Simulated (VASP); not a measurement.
# GaP (R-3m) in VASP: notebook, part 2 of 2

VASP 6.6.1.

## (5) Single point, LDA (22.29 Å³/atom)

This run uses another cell than the first one, of 22.29 Å³/atom.

File INCAR:

```
PREC = Accurate
ENCUT = 520
EDIFF = 1E-6
ISMEAR = -1
SIGMA = 0.05
LREAL = False
LASPH = True
NELM = 100
ALGO = Normal
ISIF = 2
LWAVE = False
LCHARG = False
GGA = CA
NBANDS = 26
```

File KPOINTS:

```
Automatic mesh
0
Gamma
  8 8 8
```

File POSCAR:

```
GaP
1.0
    1.9811231871      1.1438020054      6.5569364368
   -1.9811231871      1.1438020054      6.5569364368
    0.0000000000     -2.2876040107      6.5569364368
Ga P
2 2
Direct
    0.5646280000      0.5646280000      0.5646280000
    0.4353720000      0.4353720000      0.4353720000
    0.9426110000      0.9426110000      0.9426110000
    0.0573890000      0.0573890000      0.0573890000
```

Potentials or basis: VASP PAW LDA potentials, release 64 (Ga_d, P).

The run is started by

```sh
cat potpaw_LDA.64/Ga_d/POTCAR potpaw_LDA.64/P/POTCAR > POTCAR
mpirun -np 1 vasp_std > vasp.out
```

OUTCAR:

```text
PREC = Accurate
   ENCUT = 520
   EDIFF = 1E-6
   ISMEAR = -1
   LREAL = False
   LASPH = True
   NELM = 100
   ISIF = 2
   GGA = CA

 ion  position               nearest neighbor table
   1  0.565  0.565  0.565-   3 2.45   3 2.45   3 2.45   2 2.54
   2  0.435  0.435  0.435-   4 2.45   4 2.45   4 2.45   1 2.54
   3  0.943  0.943  0.943-   4 2.26   1 2.45   1 2.45   1 2.45
   4  0.057  0.057  0.057-   3 2.26   2 2.45   2 2.45   2 2.45

  LATTYP: Found a trigonal (rhomboedric) cell.
[... 895 lines left out ...]
  Direction    XX          YY          ZZ          XY          YZ          ZX
  --------------------------------------------------------------------------------------
  -------------------------------------------------------------------------------------
  Total       -4.2498653     -4.2498653     -4.5355257      0.0000000     -0.0000000      0.0000000
  in kB      -76.3785111    -76.3785111    -81.5123951      0.0000000     -0.0000000      0.0000000
  external PRESSURE =     -78.0898058 kB  Pullay stress =       0.0000000 kB

 VOLUME and BASIS-vectors are now :
 -----------------------------------------------------------------------------
  energy-cutoff  :      520.00
  volume of cell :       89.15
      direct lattice vectors                 reciprocal lattice vectors
     1.981123187  1.143802005  6.556936437     0.252382085  0.145712865  0.050836749
    -1.981123187  1.143802005  6.556936437    -0.252382085  0.145712865  0.050836749
     0.000000000 -2.287604011  6.556936437     0.000000000 -0.291425729  0.050836749

 POSITION                                       TOTAL-FORCE (eV/Angst)
 -----------------------------------------------------------------------------------
      0.00000      0.00000     11.10669         0.000000      0.000000      0.022988
      0.00000      0.00000      8.56412         0.000000     -0.000000     -0.022988
      0.00000      0.00000     18.54192         0.000000      0.000000      0.047095
      0.00000      0.00000      1.12889         0.000000     -0.000000     -0.047095
 -----------------------------------------------------------------------------------
    total drift:                                0.000000      0.000000      0.000000

  FREE ENERGIE OF THE ION-ELECTRON SYSTEM (eV)
  ---------------------------------------------------
  free  energy   TOTEN  =       -20.1185167759 eV

  energy  without entropy=      -20.1184992955  energy(sigma->0) =      -20.11850804
```

OSZICAR:

```text
N       E                     dE             d eps       ncg     rms          rms(c)
DAV:   1     0.229182368687E+03    0.22918E+03   -0.17112E+04  3416   0.196E+03
DAV:   2     0.669492870467E+01   -0.22249E+03   -0.21467E+03  3656   0.425E+02
DAV:   3    -0.196232931520E+02   -0.26318E+02   -0.25940E+02  4246   0.119E+02
DAV:   4    -0.204817697406E+02   -0.85848E+00   -0.85581E+00  3938   0.220E+01
DAV:   5    -0.205063617716E+02   -0.24592E-01   -0.24555E-01  4682   0.340E+00    0.595E+00
DAV:   6    -0.202024914103E+02    0.30387E+00   -0.37620E-01  4712   0.814E+00    0.348E+00
DAV:   7    -0.201219936481E+02    0.80498E-01   -0.22432E-01  3916   0.249E+00    0.897E-01
DAV:   8    -0.201186621244E+02    0.33315E-02   -0.24294E-02  4042   0.155E+00    0.208E-01
DAV:   9    -0.201184782756E+02    0.18385E-03   -0.28059E-03  4314   0.490E-01    0.875E-02
DAV:  10    -0.201185021819E+02   -0.23906E-04   -0.41512E-04  4082   0.143E-01    0.346E-02
DAV:  11    -0.201185158104E+02   -0.13629E-04   -0.40746E-05  3964   0.509E-02    0.161E-02
DAV:  12    -0.201185167759E+02   -0.96546E-06   -0.44861E-06  4030   0.171E-02
   1 F= -.20118517E+02 E0= -.20118508E+02  d E =-.174804E-04
```

Wall time 3.8 min (1 thread of AMD EPYC 9R45 (Zen 5), shared host); peak memory 0.34 GiB.

What came out:

| Quantity | Value |
| --- | --- |
| Free energy | -20.1185 eV |
| Pressure | -7.8 GPa |
| Largest force | 0.047 eV/Å |
| Band gap on the k mesh | 0.67 eV (least direct gap 0.80 eV) |

Forces in eV/Å, atoms in the order of the input:
```
Ga   0.000  0.000  0.023
Ga   0.000  0.000 -0.023
P    0.000  0.000  0.047
P    0.000  0.000 -0.047
```

Levels at points of the mesh, in eV from the valence-band top:
```tsv
k point	band 14	band 15	band 16	band 17	band 18	band 19	band 20	band 21	band 22	band 23
(0.00, 0.00, 0.00)	-1.68	-1.68	-0.32	0.00	0.00	0.85	0.91	2.65	3.57	3.57
(0.50, 0.00, 0.00)	-5.41	-4.22	-2.65	-2.55	-1.62	1.51	2.62	3.36	4.32	6.00
(0.50, 0.50, 0.00)	-6.45	-3.59	-2.90	-1.13	-0.47	0.67	1.32	1.46	3.93	4.06
(0.50, 0.50, 0.50)	-3.74	-1.59	-1.59	-0.23	-0.23	0.82	2.06	3.77	3.77	4.87
```

Caveat: the cell stands under tension; semilocal functionals underestimate gaps, and a narrow one can read as zero.

## (6) The runs side by side

```tsv
level	potentials or basis	cell	gap on the mesh (eV)	pressure (GPa)	largest force (eV/Å)
PBEsol	VASP PAW PBE potentials, release 64 (Ga_d, P)	a = 6.856 Å, angles 33.2°, 4 atoms	0.73	-4.1	0.04
LDA	VASP PAW LDA potentials, release 64 (Ga_d, P)	a = 6.901 Å, angles 33.2°, 4 atoms	0.69	-6.9	0.01
PBEsol	VASP PAW PBE potentials, release 64 (Ga_d, P)	a = 6.901 Å, angles 33.2°, 4 atoms	0.72	-5.2	0.01
LDA	VASP PAW LDA potentials, release 64 (Ga_d, P)	a = 6.945 Å, angles 33.2°, 4 atoms	0.67	-7.8	0.05
```

Alike in all rows: task single point; no spin polarisation; k mesh 8 × 8 × 8; cutoff (eV) 520; smearing fermi-dirac 0.05 eV.

Caveats: the cell stands under tension; semilocal functionals underestimate gaps, and a narrow one can read as zero; the PAW data sets were made with another functional, which shifts forces and pressure a little (at least some runs).

Total energies depend on the potentials used, so only differences within one code and one set of settings carry meaning.
